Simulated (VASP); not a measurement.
# Mo in VASP: a series of runs

Mo is run at these levels: LDA; tasks: single point.

Everything below comes from runs of VASP 6.6.1. Logs are shortened: lines on timing, memory, paths and dates and some standing lists are left out, and cuts for length are marked.

## Step 1: The cell of the first run

The typed cell holds 2 atoms: a = 3.085 Å, b = 3.085 Å, c = 4.765 Å, α = 97.17°, β = 97.17°, γ = 127.95°.

## Step 2: Single point, LDA (17.15 Å³/atom)

Input file INCAR:

```
SYSTEM = Mo
ALGO = Normal
EDIFF = 1E-6
ENCUT = 520
GGA = CA
ISIF = 2
ISMEAR = -1
LASPH = .TRUE.
LCHARG = .FALSE.
LREAL = .FALSE.
LWAVE = .FALSE.
NBANDS = 21
NELM = 60
PREC = Accurate
SIGMA = 0.1
```

Input file KPOINTS:

```
k-points
0
G
  16 16 8
  0 0 0
```

Input file POSCAR:

```
Mo
1.0
   -1.9605830359      1.9604248686      1.3538291790
    1.9604248686     -1.9605830359      1.3538291790
    3.2303256880      3.2303256880     -1.3541188627
Mo
2
Direct
    0.9999662344      0.0000337656      0.0000000000
    0.7500337656      0.2499662344      0.5000000000
```

Potentials or basis: VASP PAW LDA potentials, release 64 (Mo_sv).

The run is started by

```bash
> cat potpaw_LDA.64/Mo_sv/POTCAR > POTCAR
> mpirun -np 1 vasp_std > vasp.out
```

OUTCAR:

```text
SYSTEM = Mo
   EDIFF = 1E-6
   ENCUT = 520
   GGA = CA
   ISIF = 2
   ISMEAR = -1
   LASPH = .TRUE.
   LREAL = .FALSE.
   NELM = 60
   PREC = Accurate

 ion  position               nearest neighbor table
   1  1.000  0.000  0.000-   2 2.76   2 2.76   2 2.76   2 2.76   2 3.36   2 3.36   2 3.36   2 3.36

   2  0.750  0.250  0.500-   1 2.76   1 2.76   1 2.76   1 2.76   1 3.36   1 3.36   1 3.36   1 3.36

  Warning from LATTYP: Got some problem with cell dimensions!
  Tried to take original basis but could not verify dimensions!
  LATTYP: Found a base centered monoclinic cell.
 ALAT       =     2.7076583672
 B/A-ratio  =     2.0479476376
 C/A-ratio  =     1.7596219975
 COS(beta)  =    -0.2840119274

  Lattice vectors:

 A1 = (   1.9605830359,  -1.9604248686,  -1.3538291790)
 A2 = (  -1.9604248686,   1.9605830359,  -1.3538291790)
 A3 = (   3.2301675207,   3.2301675207,   1.3535394953)

Analysis of symmetry for initial positions (statically):
=====================================================================
 Subroutine PRICEL returns:
 Original cell was already a primitive cell.

 Routine SETGRP: Setting up the symmetry group for a
 base centered monoclinic supercell.

 Subroutine GETGRP returns: Found  4 space group operations
 (whereof  2 operations were pure point group operations)
 out of a pool of  4 trial point group operations.

The static configuration has the point symmetry C_2 .
 The point group associated with its full space group is C_2h.

Analysis of symmetry for dynamics (positions and initial velocities):
=====================================================================
 Subroutine PRICEL returns:
 Original cell was already a primitive cell.

 Routine SETGRP: Setting up the symmetry group for a
 base centered monoclinic supercell.

 Subroutine GETGRP returns: Found  4 space group operations
 (whereof  2 operations were pure point group operations)
 out of a pool of  4 trial point group operations.

The dynamic configuration has the point symmetry C_2 .
 The point group associated with its full space group is C_2h.

 Subroutine INISYM returns: Found  4 space group operations
 (whereof  2 operations are pure point group operations),
 and found     1 'primitive' translations

----------------------------------------------------------------------------------------

                                     Primitive cell

  volume of cell :      34.2947

  direct lattice vectors                    reciprocal lattice vectors
    -1.960583036  1.960424869  1.353829179    -0.050108201  0.204928266  0.369331856
     1.960424869 -1.960583036  1.353829179     0.204928266 -0.050108201  0.369331856
     3.230325688  3.230325688 -1.354118863     0.154786945  0.154786945  0.000018084

  length of vectors
     3.085450527  3.085450527  4.764834309     0.425338037  0.425338037  0.218901797

  position of ions in fractional coordinates (direct lattice)
     0.999966234  0.000033766  1.000000000
     0.750033766  0.249966234  0.500000000

  ion indices of the primitive-cell ions
   primitive index   ion index
                 1           1
                 2           2

----------------------------------------------------------------------------------------

 KPOINTS: k-points

Automatic generation of k-mesh.
 Grid dimensions read from file:
 generate k-points for:   16   16    8

 Generating k-lattice:

  Cartesian coordinates                     Fractional coordinates (reciprocal lattice)
    -0.003131763  0.012808017  0.023083241     0.062500000  0.000000000  0.000000000
     0.012808017 -0.003131763  0.023083241     0.000000000  0.062500000  0.000000000
     0.019348368  0.019348368  0.000002260    -0.000000000 -0.000000000  0.125000000

  Length of vectors
     0.026583627  0.026583627  0.027362725

  Shift w.r.t. Gamma in fractional coordinates (k-lattice)
     0.000000000  0.000000000  0.000000000

 Subroutine IBZKPT returns following result:
 ===========================================

 Found    554 irreducible k-points:

 Following reciprocal coordinates:
            Coordinates               Weight
  0.000000  0.000000  0.000000      1.000000
  0.062500  0.000000 -0.000000      4.000000
  0.125000  0.000000 -0.000000      4.000000
  0.187500  0.000000  0.000000      4.000000
  0.250000  0.000000 -0.000000      4.000000
  0.312500  0.000000 -0.000000      4.000000
[... 16 lines left out ...]
 -0.125000  0.062500  0.000000      4.000000
 -0.062500  0.062500  0.000000      2.000000
 [... further k-points ...]
   k-points           NKPTS =    554   k-points in BZ     NKDIM =    554   number of bands    NBANDS=     21
   number of dos      NEDOS =    301   number of ions     NIONS =      2
   total plane-waves  NPLWV =  20736
   dimension x,y,z NGX =    24 NGY =   24 NGZ =   36
   dimension x,y,z NGXF=    48 NGYF=   48 NGZF=   72
   ions per type =               2
   NGX,Y,Z   is equivalent  to a cutoff of  12.93, 12.93, 12.56 a.u.
   NGXF,Y,Z  is equivalent  to a cutoff of  25.86, 25.86, 25.12 a.u.
 SYSTEM =  Mo
   PREC   = accura    normal or accurate (medium, high low for compatibility)
   ISTART =      0    job   : 0-new  1-cont  2-samecut
   ICHARG =      2    charge: 1-file 2-atom 10-const
   ISPIN  =      1    spin polarized calculation?
   LNONCOLLINEAR =      F non collinear calculations
   LSORBIT =      F    spin-orbit coupling
   LASPH  =      T    aspherical Exc in radial PAW
   ENCUT  =  520.0 eV  38.22 Ry    6.18 a.u.   5.74  5.74  8.86*2*pi/ulx,y,z
   NELM   =     60;   NELMIN=  2; NELMDL= -5     # of ELM steps
   EDIFF  = 0.1E-05   stopping-criterion for ELM
   LREAL  =      F    real-space projection
   EDIFFG = 0.1E-04   stopping-criterion for IOM
   NSW    =      0    number of steps for IOM
   IBRION =     -1    ionic relax: 0-MD 1-quasi-New 2-CG
   NFREE  =      0    steps in history (QN), initial steepest desc. (CG)
   ISIF   =      2    stress and relaxation
   ISYM   =      2    0-nonsym 1-usesym 2-fastsym
   POTIM  = 0.5000    time-step for ionic-motion
   TEBEG  =    0.0;   TEEND  =   0.0 temperature during run
   PSTRESS=    0.0 pullay stress
   NELECT =      28.0000    total number of electrons
   NUPDOWN=      -1.0000    fix difference up-down
   EMIN   =  10.00;   EMAX   =-10.00  energy-range for DOS
   EFERMI =   0.00;   METHOD = LEGACY
   ISMEAR =    -1;   SIGMA  =   0.10  broadening in eV -4-tet -1-fermi 0-gaus
   EFERMI_NEDOS =   21; number of points for ismear=-14 and -15
   IALGO  =     38    algorithm
   IMIX   =      4    mixing-type and parameters
     AMIX     =   0.40;   BMIX     =  1.00
     AMIX_MAG =   1.60;   BMIX_MAG =  1.00
  volume/ion in A,a.u.               =      17.15       115.72
  Fermi-wavevector in a.u.,A,eV,Ry     =   1.530095  2.891460 31.853837  2.341191
  Thomas-Fermi vector in A             =   2.637625
   LORBIT       =      0    0 simple, 1 ext, 2 COOP (PROOUT), +10 PAW based schemes
   GGA     = CA    functional components
   LHFCALC =     F    Hartree Fock is set to
   AEXX    =    0.0000 exact exchange contribution
   IVDW    =     0    specifies the selected vdW correction
   LEPSILON=     F    determine dielectric tensor
   LRPA    =     F    only Hartree local field effects (RPA)
 non-spin polarized calculation
  energy-cutoff  :      520.00
  volume of cell :       34.29
 maximum number of plane-waves:       942
   NGX = 11   NGY = 11   NGZ = 17

 number of electron      28.0000002 magnetization

 Free energy of the ion-electron system (eV)
  ---------------------------------------------------
  ext. energy  EPLUGINS =         0.00000000
  ---------------------------------------------------
  free energy    TOTEN  =       -23.52581839 eV

  energy without entropy =      -23.47182573  energy(sigma->0) =      -23.49882206

 E-fermi :  10.8191     XC(G=0): -13.0697

 val. band max:       10.8167036389   @ k =   0.5000   0.1250   0.2500
 cond. band min:      10.8226010201   @ k =   0.1250   0.0000   0.3750
 fundamental gap:      0.0058973812
 Fermi energy:        10.8191092915

 k-point     1 :       0.0000    0.0000    0.0000
  band No.  band energies     occupation
      1     -49.8638      2.00000
      2     -49.6442      2.00000
      3     -24.5988      2.00000
      4     -23.8964      2.00000
      5     -23.5789      2.00000
      6     -23.4416      2.00000
[... 13 lines left out ...]
     20      14.5993      0.00000
     21      21.3715      0.00000

 k-point     2 :       0.0625    0.0000   -0.0000
  band No.  band energies     occupation
      1     -49.8563      2.00000
      2     -49.6404      2.00000
      3     -24.5841      2.00000
      4     -23.9000      2.00000
      5     -23.5872      2.00000
      6     -23.4825      2.00000
[... 13 lines left out ...]
     20      14.7732      0.00000
     21      21.3452      0.00000

 k-point     3 :       0.1250    0.0000   -0.0000
  band No.  band energies     occupation
      1     -49.8348      2.00000
      2     -49.6297      2.00000
      3     -24.5423      2.00000
      4     -23.9112      2.00000
      5     -23.6382      2.00000
      6     -23.5962      2.00000
[... 13 lines left out ...]
     20      15.6132      0.00000
     21      21.3130      0.00000

 k-point     4 :       0.1875    0.0000    0.0000
  band No.  band energies     occupation
      1     -49.8021      2.00000
      2     -49.6140      2.00000
      3     -24.4805      2.00000
      4     -23.9362      2.00000
      5     -23.7972      2.00000
      6     -23.7598      2.00000
[... 13 lines left out ...]
     20      16.6392      0.00000
     21      21.3801      0.00000

 k-point     5 :       0.2500    0.0000   -0.0000
  band No.  band energies     occupation
      1     -49.7625      2.00000
      2     -49.5962      2.00000
      3     -24.4131      2.00000
      4     -24.0570      2.00000
      5     -23.9506      2.00000
      6     -23.8930      2.00000
[... 13 lines left out ...]
     20      17.3809      0.00000
     21      21.6721      0.00000

 k-point     6 :       0.3125    0.0000   -0.0000
  band No.  band energies     occupation
      1     -49.7216      2.00000
      2     -49.5794      2.00000
      3     -24.3739      2.00000
      4     -24.2526      2.00000
      5     -24.1046      2.00000
      6     -23.9072      2.00000
[... 13 lines left out ...]
     20      17.7437      0.00000
     21      22.0933      0.00000

 k-point     7 :       0.3750    0.0000    0.0000
  band No.  band energies     occupation
      1     -49.6851      2.00000
      2     -49.5666      2.00000
      3     -24.4516      2.00000
      4     -24.3867      2.00000
      5     -24.1626      2.00000
      6     -23.8939      2.00000
[... 13 lines left out ...]
     20      17.8696      0.00000
     21      21.5831      0.00000
[... 291 lines left out ...]
      1     -49.7484      2.00000
      2     -49.5982      2.00000
      3     -24.3846      2.00000
      4     -24.0955      2.00000
      5     -23.9554      2.00000
      6     -23.9136      2.00000
[... 13 lines left out ...]
     20      17.9338      0.00000
     21      21.6308      0.00000

 k-point    21 :      -0.2500    0.0625    0.0000
  band No.  band energies     occupation
      1     -49.7888      2.00000
      2     -49.6153      2.00000
      3     -24.4444      2.00000
      4     -23.9809      2.00000
      5     -23.8378      2.00000
      6     -23.7685      2.00000
[... 13 lines left out ...]
     20      17.4053      0.00000
     21      21.2055      0.00000

 k-point    22 :      -0.1875    0.0625    0.0000
  band No.  band energies     occupation
      1     -49.8237      2.00000
      2     -49.6304      2.00000
      3     -24.5091      2.00000
      4     -23.9510      2.00000
      5     -23.7020      2.00000
      6     -23.6095      2.00000
[... 13 lines left out ...]
     20      16.5527      0.00000
     21      21.0877      0.00000

 k-point    23 :      -0.1250    0.0625    0.0000
  band No.  band energies     occupation
      1     -49.8484      2.00000
      2     -49.6407      2.00000
      3     -24.5598      2.00000
      4     -23.9300      2.00000
      5     -23.6332      2.00000
      6     -23.5017      2.00000
[... 13 lines left out ...]
     20      15.6948      0.00000
     21      21.1438      0.00000

 k-point    24 :      -0.0625    0.0625    0.0000
  band No.  band energies     occupation
      1     -49.8598      2.00000
      2     -49.6443      2.00000
      3     -24.5863      2.00000
      4     -23.9121      2.00000
      5     -23.6012      2.00000
      6     -23.4554      2.00000
[... 13 lines left out ...]
     20      15.1123      0.00000
     21      21.2520      0.00000

 [... further k-points ...]

------------------------ aborting loop because EDIFF is reached ----------------------------------------

  FORCE on cell =-STRESS in cart. coord.  units (eV):
  Direction    XX          YY          ZZ          XY          YZ          ZX
  --------------------------------------------------------------------------------------
  -------------------------------------------------------------------------------------
  Total       -5.0722008     -5.0722008     -5.1475244     -0.2366213     -0.0014669     -0.0014669
  in kB     -236.9625738   -236.9625738   -240.4815377    -11.0544510     -0.0685285     -0.0685297
  external PRESSURE =    -238.1355618 kB  Pullay stress =       0.0000000 kB

 VOLUME and BASIS-vectors are now :
 -----------------------------------------------------------------------------
  energy-cutoff  :      520.00
  volume of cell :       34.29
      direct lattice vectors                 reciprocal lattice vectors
    -1.960583036  1.960424869  1.353829179    -0.050108201  0.204928266  0.369331856
     1.960424869 -1.960583036  1.353829179     0.204928266 -0.050108201  0.369331856
     3.230325688  3.230325688 -1.354118863     0.154786945  0.154786945  0.000018084

 POSITION                                       TOTAL-FORCE (eV/Angst)
 -----------------------------------------------------------------------------------
     -1.96045      1.96029      1.35383        -0.001281      0.001281     -0.000000
      0.63470      2.59547      0.67677         0.001281     -0.001281      0.000000
 -----------------------------------------------------------------------------------
    total drift:                                0.000000     -0.000000     -0.000000

  FREE ENERGIE OF THE ION-ELECTRON SYSTEM (eV)
  ---------------------------------------------------
  free  energy   TOTEN  =       -23.5258183927 eV

  energy  without entropy=      -23.4718257310  energy(sigma->0) =      -23.49882206
```

It took 6.6 min on 1 thread of Intel Xeon 8259CL, shared host; peak memory 0.39 GiB.

Results:

```
Free energy            : -23.5258 eV
Pressure               : -23.8 GPa
Band gap on the k mesh : zero (bands 14 and 15 overlap by 1.57 eV)
```

Caveat: the cell stands under tension.

## Step 3: Single point, LDA

This run uses another cell than the first one, of 15.31 Å³/atom.

Input file INCAR:

```
PREC     = Accurate       # precision mode
ENCUT    = 520            # plane-wave cutoff, eV
EDIFF    = 1E-7           # SCF threshold, eV
ISMEAR   = -1             # smearing method
SIGMA    = 0.1            # smearing width, eV
LREAL    = F              # projectors in reciprocal space
LASPH    = T              # aspherical terms in the spheres
NELM     = 100            # most SCF steps
ALGO     = Normal         # electronic algorithm
ISIF     = 2              # what is computed and relaxed
LWAVE    = F              # write WAVECAR
LCHARG   = T              # write CHGCAR
GGA      = CA             # functional
LELF     = T              # ELF
LVHAR    = T            
ISYM     = 0            
NBANDS   = 21             # bands
```

Input file KPOINTS:

```
Automatic mesh
0
Gamma
  13 13 9
```

Input file POSCAR:

```
Mo
1.0
   -1.8879010717      1.8877487679      1.3036405554
    1.8877487679     -1.8879010717      1.3036405554
    3.1105723228      3.1105723228     -1.3039195001
Mo
2
Direct
    0.9999662344      0.0000337656      0.0000000000
    0.7500337656      0.2499662344      0.5000000000
```

Potentials or basis: VASP PAW LDA potentials, release 64 (Mo_sv).

The run is started by

```bash
> cat potpaw_LDA.64/Mo_sv/POTCAR > POTCAR
> mpirun -np 1 vasp_std > vasp.out
```

OUTCAR:

```text
PREC = Accurate
   ENCUT = 520
   EDIFF = 1E-7
   ISMEAR = -1
   LREAL = F
   LASPH = T
   NELM = 100
   ISIF = 2
   GGA = CA
   ISYM = 0

 ion  position               nearest neighbor table
   1  1.000  0.000  0.000-   2 2.65   2 2.65   2 2.65   2 2.65   2 3.23   2 3.23   2 3.23   2 3.23

   2  0.750  0.250  0.500-   1 2.65   1 2.65   1 2.65   1 2.65   1 3.23   1 3.23   1 3.23   1 3.23

IMPORTANT INFORMATION: All symmetrisations will be switched off!
NOSYMM: (Re-)initialisation of all symmetry stuff for point group C_1.

----------------------------------------------------------------------------------------

                                     Primitive cell

  volume of cell :      30.6203

  direct lattice vectors                    reciprocal lattice vectors
    -1.887901072  1.887748768  1.303640555    -0.052037307  0.212817762  0.383550697
     1.887748768 -1.887901072  1.303640555     0.212817762 -0.052037307  0.383550697
     3.110572323  3.110572323 -1.303919500     0.160746060  0.160746060  0.000018780

  length of vectors
     2.971067917  2.971067917  4.588194243     0.441713050  0.441713050  0.227329258

[... 125 lines left out ...]

  energy without entropy =      -23.76235622  energy(sigma->0) =      -23.78751389

 E-fermi :  12.5971     XC(G=0): -13.6945

 val. band max:       12.5954827383   @ k =  -0.0769   0.0769  -0.2222
 cond. band min:      12.5983111120   @ k =   0.1538   0.1538   0.1111
 fundamental gap:      0.0028283737
 Fermi energy:        12.5970814115

 k-point     1 :       0.0000    0.0000    0.0000
  band No.  band energies     occupation
      1     -48.0921      2.00000
      2     -47.7479      2.00000
      3     -23.0750      2.00000
      4     -22.0371      2.00000
      5     -21.5922      2.00000
      6     -21.4047      2.00000
[... 565 lines left out ...]
     20      20.3959      0.00000
     21      23.3647      0.00000

 [... further k-points ...]

------------------------ aborting loop because EDIFF is reached ----------------------------------------

  FORCE on cell =-STRESS in cart. coord.  units (eV):
  Direction    XX          YY          ZZ          XY          YZ          ZX
  --------------------------------------------------------------------------------------
  -------------------------------------------------------------------------------------
  Total        0.2188138      0.2188131      0.2280219      0.0150612     -0.0000681     -0.0000688
  in kB       11.4492239     11.4491892     11.9310292      0.7880634     -0.0035640     -0.0036019
  external PRESSURE =      11.6098141 kB  Pullay stress =       0.0000000 kB

 VOLUME and BASIS-vectors are now :
 -----------------------------------------------------------------------------
  energy-cutoff  :      520.00
  volume of cell :       30.62
      direct lattice vectors                 reciprocal lattice vectors
    -1.887901072  1.887748768  1.303640555    -0.052037307  0.212817762  0.383550697
     1.887748768 -1.887901072  1.303640555     0.212817762 -0.052037307  0.383550697
     3.110572323  3.110572323 -1.303919500     0.160746060  0.160746060  0.000018780

 POSITION                                       TOTAL-FORCE (eV/Angst)
 -----------------------------------------------------------------------------------
     -1.88777      1.88762      1.30364        -0.000061      0.000060      0.000000
      0.61117      2.49925      0.65168         0.000061     -0.000060     -0.000000
 -----------------------------------------------------------------------------------
    total drift:                                0.000000      0.000000     -0.000000

  FREE ENERGIE OF THE ION-ELECTRON SYSTEM (eV)
  ---------------------------------------------------
  free  energy   TOTEN  =       -23.8126715613 eV

  energy  without entropy=      -23.7623562191  energy(sigma->0) =      -23.78751389
```

It took 9.4 min on 1 thread of Intel Xeon 8259CL, shared host; peak memory 0.45 GiB.

What came out:

```
Free energy            : -23.8127 eV
Pressure               : 1.2 GPa
Band gap on the k mesh : zero (bands 14 and 15 overlap by 1.83 eV)
```
